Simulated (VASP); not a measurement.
# FePt (P4/mmm) in VASP: further runs

FePt is run at these levels: PBEsol; tasks: single point.

All numbers are computed with VASP 6.6.1; they aren't measurements. Logs are shortened: lines on timing, memory, paths and dates and some standing lists are left out, and cuts for length are marked.

## (1) The cell of the first run

Symmetry: P4/mmm, No. 123, tetragonal system. The conventional cell has a = 2.633 Å, b = 2.633 Å, c = 3.639 Å, α = 90.00°, β = 90.00°, γ = 90.00°. Within 3.4 Å of Fe (site symmetry 4/mmm) lie 8 Pt at 2.60 Å and 4 Fe at 2.63 Å. Pt (site symmetry 4/mmm) has 8 Fe at 2.60 Å and 4 Pt at 2.63 Å within 3.4 Å.

## (2) Single point, PBEsol, collinear spin, ferromagnetic start (12.61 Å³/atom)

Contents of INCAR:

```
SYSTEM = FePt
PREC = Accurate
ENCUT = 520
EDIFF = 1E-6
ISMEAR = 0
SIGMA = 0.1
LREAL = .False.
LASPH = .True.
NELM = 150
ALGO = Fast
ISIF = 2
LWAVE = .False.
LCHARG = .False.
ISPIN = 2
MAGMOM = 3.17 0.41
LORBIT = 11
LMAXMIX = 4
GGA = PS
NBANDS = 20
```

Contents of KPOINTS:

```
Automatic mesh
0
Gamma
  16 16 12
  0 0 0
```

Contents of POSCAR:

```
FePt
1.0
    2.6327375691      0.0000000000      0.0000000000
    0.0000000000      2.6327375691      0.0000000000
    0.0000000000      0.0000000000      3.6392915502
Fe Pt
1 1
Direct
    0.0000000000      0.0000000000      0.0000000000
    0.5000000000      0.5000000000      0.5000000000
```

Potentials or basis: VASP PAW PBE potentials, release 64 (Fe, Pt).

Run with:

```bash
$ cat potpaw_PBE.64/Fe/POTCAR potpaw_PBE.64/Pt/POTCAR > POTCAR
$ mpirun -np 1 vasp_std > vasp.out
```

OUTCAR:

```text
SYSTEM = FePt
   PREC = Accurate
   ENCUT = 520
   EDIFF = 1E-6
   ISMEAR = 0
   LREAL = .False.
   LASPH = .True.
   NELM = 150
   ISIF = 2
   ISPIN = 2
   LORBIT = 11
   GGA = PS

 ion  position               nearest neighbor table
   1  0.000  0.000  0.000-   2 2.60   2 2.60   2 2.60   2 2.60   2 2.60   2 2.60   2 2.60   2 2.60

   2  0.500  0.500  0.500-   1 2.60   1 2.60   1 2.60   1 2.60   1 2.60   1 2.60   1 2.60   1 2.60

  LATTYP: Found a simple tetragonal cell.
 ALAT       =     2.6327375691
 C/A-ratio  =     1.3823221854

  Lattice vectors:

 A1 = (   2.6327375691,   0.0000000000,   0.0000000000)
 A2 = (   0.0000000000,   2.6327375691,   0.0000000000)
 A3 = (   0.0000000000,   0.0000000000,   3.6392915502)

Analysis of symmetry for initial positions (statically):
=====================================================================
 Subroutine PRICEL returns:
 Original cell was already a primitive cell.

 Routine SETGRP: Setting up the symmetry group for a
 simple tetragonal supercell.

 Subroutine GETGRP returns: Found 16 space group operations
 (whereof 16 operations were pure point group operations)
 out of a pool of 16 trial point group operations.

The static configuration has the point symmetry D_4h.

Analysis of symmetry for dynamics (positions and initial velocities):
=====================================================================
 Subroutine PRICEL returns:
 Original cell was already a primitive cell.

 Routine SETGRP: Setting up the symmetry group for a
 simple tetragonal supercell.

 Subroutine GETGRP returns: Found 16 space group operations
 (whereof 16 operations were pure point group operations)
 out of a pool of 16 trial point group operations.

The dynamic configuration has the point symmetry D_4h.

Analysis of structural, dynamic, and magnetic symmetry:
=====================================================================
 Subroutine PRICEL returns:
 Original cell was already a primitive cell.

 Routine SETGRP: Setting up the symmetry group for a
 simple tetragonal supercell.

 Subroutine GETGRP returns: Found 16 space group operations
 (whereof 16 operations were pure point group operations)
 out of a pool of 16 trial point group operations.

The overall configuration has the point symmetry D_4h.

 Subroutine INISYM returns: Found 16 space group operations
 (whereof 16 operations are pure point group operations),
 and found     1 'primitive' translations

----------------------------------------------------------------------------------------

[... 116 lines left out ...]
   LORBIT       =     11    0 simple, 1 ext, 2 COOP (PROOUT), +10 PAW based schemes
   GGA     = PS    functional components
   LHFCALC =     F    Hartree Fock is set to
   AEXX    =    0.0000 exact exchange contribution
   IVDW    =     0    specifies the selected vdW correction
   LEPSILON=     F    determine dielectric tensor
   LRPA    =     F    only Hartree local field effects (RPA)
 spin polarized calculation
 RMM-DIIS sequential band-by-band and
 Gauss-broadening in eV      SIGMA  =   0.10
  energy-cutoff  :      520.00
  volume of cell :       25.23
 maximum number of plane-waves:       696
 NGX is ok and might be reduce to    20

 number of electron      18.0000003 magnetization       3.0914522

 Free energy of the ion-electron system (eV)
  ---------------------------------------------------
  ext. energy  EPLUGINS =         0.00000000
  ---------------------------------------------------
  free energy    TOTEN  =       -16.21929207 eV

  energy without entropy =      -16.21362123  energy(sigma->0) =      -16.21645665

 E-fermi :   9.8143     XC(G=0): -13.7285

 val. band max:        9.8103115525   @ k =   0.3750   0.2500   0.1667
 cond. band min:       9.8148725528   @ k =   0.5000   0.1875   0.1667
 fundamental gap:      0.0045610004
 Fermi energy:         9.8142742615

 spin component 1

 k-point     1 :       0.0000    0.0000    0.0000
  band No.  band energies     occupation
      1      -0.5898      1.00000
      2       2.7413      1.00000
      3       2.8515      1.00000
      4       6.1964      1.00000
      5       6.1964      1.00000
      6       6.8011      1.00000
[... 541 lines left out ...]
     19      32.8697      0.00000
     20      34.0382      0.00000

 [... further k-points ...]

 spin component 2

 k-point     1 :       0.0000    0.0000    0.0000
  band No.  band energies     occupation
      1      -0.4078      1.00000
      2       3.1968      1.00000
      3       3.2655      1.00000
      4       7.1951      1.00000
      5       7.1951      1.00000
      6       8.7974      1.00000
[... 541 lines left out ...]
     19      33.5231      0.00000
     20      34.6926      0.00000

 [... further k-points ...]

------------------------ aborting loop because EDIFF is reached ----------------------------------------

  FORCE on cell =-STRESS in cart. coord.  units (eV):
  Direction    XX          YY          ZZ          XY          YZ          ZX
  --------------------------------------------------------------------------------------
  -------------------------------------------------------------------------------------
  Total        2.5722077      2.5722077      2.5773931      0.0000000      0.0000000     -0.0000000
  in kB      163.3746315    163.3746315    163.7039856      0.0000000      0.0000000     -0.0000000
  external PRESSURE =     163.4844162 kB  Pullay stress =       0.0000000 kB

 VOLUME and BASIS-vectors are now :
 -----------------------------------------------------------------------------
  energy-cutoff  :      520.00
  volume of cell :       25.23
      direct lattice vectors                 reciprocal lattice vectors
     2.632737569  0.000000000  0.000000000     0.379832769  0.000000000  0.000000000
     0.000000000  2.632737569  0.000000000     0.000000000  0.379832769  0.000000000
     0.000000000  0.000000000  3.639291550     0.000000000  0.000000000  0.274778755

 POSITION                                       TOTAL-FORCE (eV/Angst)
 -----------------------------------------------------------------------------------
      0.00000      0.00000      0.00000         0.000000      0.000000      0.000000
      1.31637      1.31637      1.81965         0.000000      0.000000      0.000000
 -----------------------------------------------------------------------------------
    total drift:                               -0.000000      0.000000      0.000000

  FREE ENERGIE OF THE ION-ELECTRON SYSTEM (eV)
  ---------------------------------------------------
  free  energy   TOTEN  =       -16.2192920663 eV

  energy  without entropy=      -16.2136212266  energy(sigma->0) =      -16.21645665

 total charge

# of ion       s       p       d       tot
------------------------------------------
    1        0.446   0.534   6.217   7.196
    2        0.758   0.784   8.111   9.653
--------------------------------------------------
tot          1.204   1.317  14.328  16.849

 magnetization (x)

# of ion       s       p       d       tot
------------------------------------------
    1        0.001  -0.005   2.730   2.726
    2       -0.024  -0.066   0.408   0.318
--------------------------------------------------
tot         -0.023  -0.071   3.138   3.044
```

OSZICAR:

```text
N       E                     dE             d eps       ncg     rms          rms(c)
DAV:   1     0.924398852678E+02    0.92440E+02   -0.84829E+03 27152   0.102E+03
DAV:   2    -0.139476281210E+02   -0.10639E+03   -0.94274E+02 25808   0.221E+02
DAV:   3    -0.177487658826E+02   -0.38011E+01   -0.36880E+01 29208   0.473E+01
DAV:   4    -0.177921107891E+02   -0.43345E-01   -0.43316E-01 28500   0.427E+00
DAV:   5    -0.177931905973E+02   -0.10798E-02   -0.10798E-02 30168   0.756E-01    0.201E+01
RMM:   6    -0.181899753215E+02   -0.39678E+00   -0.51000E+00 29555   0.238E+01    0.205E+01
RMM:   7    -0.165081501458E+02    0.16818E+01   -0.13149E+00 28528   0.106E+01    0.993E+00
RMM:   8    -0.162586345504E+02    0.24952E+00   -0.19118E-01 30142   0.405E+00    0.444E+00
RMM:   9    -0.162501994682E+02    0.84351E-02   -0.22318E-02 30631   0.126E+00    0.290E+00
RMM:  10    -0.162167755191E+02    0.33424E-01   -0.23547E-02 29974   0.917E-01    0.932E-01
RMM:  11    -0.162191991991E+02   -0.24237E-02   -0.37474E-03 29583   0.527E-01    0.434E-01
RMM:  12    -0.162190836174E+02    0.11558E-03   -0.79002E-04 33047   0.197E-01    0.260E-01
RMM:  13    -0.162192596858E+02   -0.17607E-03   -0.18476E-04 29790   0.945E-02    0.117E-01
RMM:  14    -0.162192911651E+02   -0.31479E-04   -0.83742E-05 29752   0.625E-02    0.213E-02
RMM:  15    -0.162192921363E+02   -0.97126E-06   -0.13972E-05 35137   0.240E-02    0.962E-03
RMM:  16    -0.162192920663E+02    0.70055E-07   -0.17197E-06 24005   0.843E-03
   1 F= -.16219292E+02 E0= -.16216457E+02  d E =-.567084E-02  mag=     3.0911
```

Wall time 7.8 min (1 thread of Intel Xeon 8259CL, shared host); peak memory 0.35 GiB.

What came out:

* Free energy: -16.2193 eV
* Pressure: 16.3 GPa
* Net moment: 3.09 μB per cell
* Site moments: Fe +2.73; Pt +0.32 μB
* Valence electrons inside the program's atomic spheres: Fe 7.20; Pt 9.65

Levels at points of the mesh, in eV from the Fermi level:
Spin up:
```csv
k point,band 8,band 9,band 10,band 11,band 12,band 13,band 14,band 15
"(0.00, 0.00, 0.00)",-1.81,-0.33,-0.11,-0.11,2.14,10.67,12.39,12.39
"(0.50, 0.00, 0.00)",-2.39,-1.97,-1.70,0.57,2.52,10.91,11.19,13.44
"(0.50, 0.50, 0.00)",-0.18,-0.18,0.88,1.68,1.68,8.69,11.19,11.32
"(0.00, 0.00, 0.50)",-2.30,-2.17,-2.17,-1.57,-0.76,16.00,16.35,17.09
"(0.50, 0.00, 0.50)",-0.77,-0.72,-0.62,-0.28,-0.17,5.51,7.71,16.32
"(0.50, 0.50, 0.50)",-1.89,-0.68,0.89,7.38,7.38,8.44,9.01,9.21
```
Spin down:
| k point | band 5 | band 6 | band 7 | band 8 | band 9 | band 10 | band 11 | band 12 |
| --- | --- | --- | --- | --- | --- | --- | --- | --- |
| (0.00, 0.00, 0.00) | -2.62 | -1.02 | -0.73 | 0.50 | 1.78 | 1.88 | 1.88 | 2.39 |
| (0.50, 0.00, 0.00) | -2.74 | -1.47 | -1.44 | -1.20 | 0.42 | 0.71 | 2.84 | 2.87 |
| (0.50, 0.50, 0.00) | 1.22 | 1.40 | 1.74 | 1.89 | 1.89 | 1.94 | 1.94 | 1.95 |
| (0.00, 0.00, 0.50) | -2.04 | -2.04 | -1.71 | -0.50 | -0.06 | 0.42 | 0.42 | 1.48 |
| (0.50, 0.00, 0.50) | -2.46 | -0.65 | -0.57 | -0.57 | 1.10 | 1.63 | 1.72 | 1.74 |
| (0.50, 0.50, 0.50) | -1.63 | -1.62 | -1.62 | 0.65 | 1.23 | 1.95 | 8.14 | 8.14 |

Caveat: the cell stands under pressure; the PAW data sets were made with another functional, which shifts forces and pressure a little; spin-orbit coupling is left out, which moves the levels of the heavy elements.

## (3) Single point, PBEsol, collinear spin, ferromagnetic start (13.02 Å³/atom)

This run uses another cell than the first one, of 13.02 Å³/atom.

Contents of INCAR:

```
SYSTEM = FePt
  PREC = Accurate
  ENCUT = 520
  EDIFF = 1E-6
  ISMEAR = 0
  SIGMA = 0.1
  LREAL = .FALSE.
  LASPH = .TRUE.
  NELM = 150
  ALGO = Normal
  ISIF = 2
  LWAVE = .FALSE.
  LCHARG = .TRUE.
  ISPIN = 2
  MAGMOM = 3.17 0.41
  LORBIT = 11
  LMAXMIX = 4
  GGA = PS
  LELF = .TRUE.
  LVHAR = .TRUE.
  NBANDS = 20
```

Contents of KPOINTS:

```
Automatic mesh
0
G
  16 16 12
  0 0 0
```

Contents of POSCAR:

```
FePt
1.0
    2.6596423824      0.0000000000      0.0000000000
    0.0000000000      2.6596423824      0.0000000000
    0.0000000000      0.0000000000      3.6798437757
Fe Pt
1 1
Direct
    0.0000000000      0.0000000000      0.0000000000
    0.5000000000      0.5000000000      0.5000000000
```

Potentials or basis: VASP PAW PBE potentials, release 64 (Fe, Pt).

Run with:

```bash
$ cat potpaw_PBE.64/Fe/POTCAR potpaw_PBE.64/Pt/POTCAR > POTCAR
$ mpirun -np 1 vasp_std > vasp.out
```

Run time: 7.7 min. Hardware: 1 thread of Intel Xeon 8259CL, shared host; peak memory 0.36 GiB.

It converged, with:

```
Free energy                                           : -16.2785 eV
Pressure                                              : 7.2 GPa
Net moment                                            : 3.14 μB per cell
Site moments                                          : Fe +2.79; Pt +0.32 μB
Valence electrons inside the program's atomic spheres : Fe 7.12; Pt 9.57
```

Stress tensor (GPa, compression positive):
```
7.21 0.00 0.00
0.00 7.21 0.00
0.00 0.00 7.30
```

Levels at points of the mesh, in eV from the Fermi level:
Spin up:
```tsv
k point	band 7	band 8	band 9	band 10	band 11	band 12	band 13	band 14	band 15	band 16
(0.00, 0.00, 0.00)	-1.97	-1.85	-0.38	-0.20	-0.20	2.09	10.24	12.18	12.18	17.28
(0.50, 0.00, 0.00)	-2.85	-2.41	-2.01	-1.65	0.44	2.38	10.68	10.89	13.02	13.90
(0.50, 0.50, 0.00)	-0.34	-0.29	-0.29	0.80	1.67	1.67	8.34	10.89	11.03	12.64
(0.00, 0.00, 0.50)	-2.23	-2.23	-2.20	-2.20	-1.64	-0.76	15.82	16.14	16.79	16.79
(0.50, 0.00, 0.50)	-0.98	-0.73	-0.70	-0.66	-0.36	-0.24	5.23	7.37	16.27	16.68
(0.50, 0.50, 0.50)	-2.20	-1.85	-0.79	0.80	7.18	7.18	8.19	8.79	8.93	8.93
```
Spin down:
| k point | band 6 | band 7 | band 8 | band 9 | band 10 | band 11 |
| --- | --- | --- | --- | --- | --- | --- |
| (0.00, 0.00, 0.00) | -0.94 | -0.71 | 0.50 | 1.74 | 1.81 | 1.81 |
| (0.50, 0.00, 0.00) | -1.40 | -1.37 | -1.09 | 0.46 | 0.72 | 2.69 |
| (0.50, 0.50, 0.00) | 1.34 | 1.70 | 1.87 | 1.87 | 1.87 | 1.87 |
| (0.00, 0.00, 0.50) | -1.97 | -1.59 | -0.51 | -0.01 | 0.45 | 0.45 |
| (0.50, 0.00, 0.50) | -0.59 | -0.54 | -0.52 | 1.05 | 1.58 | 1.68 |
| (0.50, 0.50, 0.50) | -1.52 | -1.52 | 0.68 | 1.14 | 1.90 | 7.93 |

Caveat: the cell stands under pressure; the PAW data sets were made with another functional, which shifts forces and pressure a little; spin-orbit coupling is left out, which moves the levels of the heavy elements.
